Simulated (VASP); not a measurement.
Wanted: the native input for a VASP 6.6.1 run.

- Task: single point
- Functional: LDA
- Potentials or basis: VASP PAW LDA potentials, release 64 (Ga_d, N)
- Cutoff: 520 eV
- k mesh: 12 × 12 × 1
- Occupations: gaussian, width 0.02 eV
- Spin: no spin polarisation
- Dipole correction: yes
- Further INCAR settings: ALGO = Normal; EDIFF = 1e-06; NBANDS = 16; NELMDL = -8

The structure of GaN lies in POSCAR:

```
GaN
1.0
    3.2820000000      0.0000000000      0.0000000000
   -1.6410000000      2.8422953752      0.0000000000
    0.0000000000      0.0000000000     28.0000000000
Ga N
1 1
Direct
    0.3333333333      0.6666666667      0.5101964286
    0.6666666667      0.3333333333      0.4898035714
```

The input as run:

INCAR

```
ALGO = Normal ; DIPOL = 0.5 0.5 0.500
EDIFF = 1E-6 ; ENCUT = 520
GGA = CA ; GGA_COMPAT = F
IDIPOL = 3 ; ISIF = 2
ISMEAR = 0 ; LASPH = T
LCHARG = T ; LDIPOL = T
LELF = T ; LREAL = F
LVACPOTAV = T ; LVHAR = T
LWAVE = F ; NBANDS = 16
NELM = 120 ; NELMDL = -8
PREC = Accurate ; SIGMA = 0.02
```

KPOINTS

```
k-points
0
Gamma
  12 12 1
```

Potentials or basis: VASP PAW LDA potentials, release 64 (Ga_d, N).

The run is started by

```bash
$ cat potpaw_LDA.64/Ga_d/POTCAR potpaw_LDA.64/N/POTCAR > POTCAR
$ mpirun -np 1 vasp_std > vasp.out
```

It gave:

```yaml
Largest_force: 2.944 eV/Å
Band_gap_on_the_k_mesh: 1.52 eV
```

It took 100 s on 1 thread of Intel Xeon 8481C, with other jobs on the host, peak memory 0.3 GiB.
